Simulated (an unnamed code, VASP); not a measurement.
Two plane-wave programs on Mo

```xyz
1
Lattice="-1.5838 1.5838 1.5838 1.5838 -1.5838 1.5838 1.5838 1.5838 -1.5838" Properties=species:S:1:pos:R:3 pbc="T T T"
Mo    0.0000    0.0000    0.0000
```

Alike in both runs: task relaxation of cell and atoms; functional r2SCAN; k mesh 16 × 16 × 16; occupations gaussian, width 0.1 eV; no spin polarisation.

|  | VASP | unnamed code |
| --- | --- | --- |
| version | VASP 6.6.1 | unnamed code |
| potentials or method | VASP PAW PBE potentials, release 64 (Mo_sv) | scalar-relativistic, plane waves, PAW |
| plane-wave cutoff (eV) | 600 | 500 |
| valence electrons in the cell | 14 | 14 |

```tsv
	VASP	unnamed code	unnamed code less VASP
gap on the k mesh at the Fermi level, each at its own relaxed structure (eV)	none	none	-
relaxed volume (Å³/atom)	15.68	15.63	-0.058
relaxed length of the cell vector where the two differ most in proportion (Å)	2.731	2.728	-0.0034
```

VASP's potentials were made for PBE, not for r2SCAN. A gap of «none» marks a metal or a gap that the smearing closes.

How long it took:

|  | VASP | unnamed code |
| --- | --- | --- |
| wall time | not given | 2 s |
| run on | 1 core | 4 threads |
| processor | Intel Xeon 6975P-C (Granite Rapids) | AMD EPYC 9R45 (Zen 5) |
| launch command | `mpirun -np 1 vasp_std > vasp.out` | `dft run input.yaml --threads 4 --pin off --max-ram 10240MiB --backend cpu --events-out ev --progress --plain --runs-dir out` |

Each run was timed once on a host shared with other jobs, which can slow it. The unnamed code's time covers its whole relaxation, of 5 steps. The unnamed code was a development build. These times show the scale of the cost.
